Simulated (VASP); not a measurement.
Here is a VASP 6.6.1 calculation.

File INCAR:

```
SYSTEM = H
PREC = Accurate ; ENCUT = 520
EDIFF = 1E-6 ; ISMEAR = -1
SIGMA = 0.01 ; LREAL = .False.
LASPH = .True. ; NELM = 80
ALGO = Normal ; ISIF = 2
LWAVE = .False. ; LCHARG = .False.
GGA = RP ; IBRION = 2
NSW = 80 ; EDIFFG = -0.01
```

The input KPOINTS:

```
regular mesh
0
Gamma
  1 1 1
  0 0 0
```

Contents of POSCAR:

```
H
1.0
   12.0000000000      0.0000000000      0.0000000000
    0.0000000000     12.3000000000      0.0000000000
    0.0000000000      0.0000000000     12.6000000000
H
2
Direct
    0.5000000000      0.5000000000      0.4702380952
    0.5000000000      0.5000000000      0.5297619048
```

Potentials or basis: VASP PAW PBE potentials, release 64 (H).

The run is started by

```console
$ cat potpaw_PBE.64/H/POTCAR > POTCAR
$ mpirun -np 1 vasp_gam > vasp.out
```

Problem. What does it give for the gap between the frontier levels?

Solution. 10.27 eV.

Problem. What does it give for the energy gained by relaxing?

Solution. 0.1 meV/atom.

Step by step:
| step | energy change (eV) | largest force (eV/Å) | pressure (GPa) |
| --- | --- | --- | --- |
| 1 | 0.0000 | 0.1192 | -0.01 |
| 2 | 0.0010 | 0.2890 | 0.00 |
| 3 | -0.0002 | 0.0002 | 0.00 |

Caveat: the PAW data sets were made with another functional, which shifts forces and pressure a little.

Time and hardware: the RPBE relaxation behind this (2 atoms in its input) took 1.7 min (wall time) on one MPI rank of Intel Xeon 6975P-C (Granite Rapids). The host was shared, so the time is rough.
